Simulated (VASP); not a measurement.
NaCl, 2 atoms in the cell. Symmetry: Fm-3m, No. 225, cubic system. The conventional cell has a = 5.696 Å, b = 5.696 Å, c = 5.696 Å, α = 90.00°, β = 90.00°, γ = 90.00°. Within 3.8 Å of Na (site symmetry m-3m) lie 6 Cl at 2.85 Å. Cl (site symmetry m-3m) has 6 Na at 2.85 Å within 3.8 Å. 

- Program: VASP 6.6.1
- Task: vibrations by perturbation theory
- Functional: PBE
- Potentials or basis: VASP PAW PBE potentials, release 64 (Na_pv, Cl)
- Cutoff: 500 eV
- k mesh: 8 × 8 × 8
- Occupations: gaussian, width 0.01 eV
- Spin: no spin polarisation
- Dipole correction: no
- Further INCAR settings: ALGO = Normal; EDIFF = 1e-08; IBRION = 8; NSW = 1

Potentials or basis: VASP PAW PBE potentials, release 64 (Na_pv, Cl).

Launch:

```bash
$ cat potpaw_PBE.64/Na_pv/POTCAR potpaw_PBE.64/Cl/POTCAR > POTCAR
$ mpirun -np 1 vasp_std > vasp.out
```

Hardware: 1 thread of Intel Xeon 8481C, with other jobs on the host.

Question: Estimate the wall time of this run.

Answer: It took 8.1 min on 1 thread of Intel Xeon 8481C, on a shared host, peak memory 0.23 GiB. Counts: scf iterations 149, k points 29.
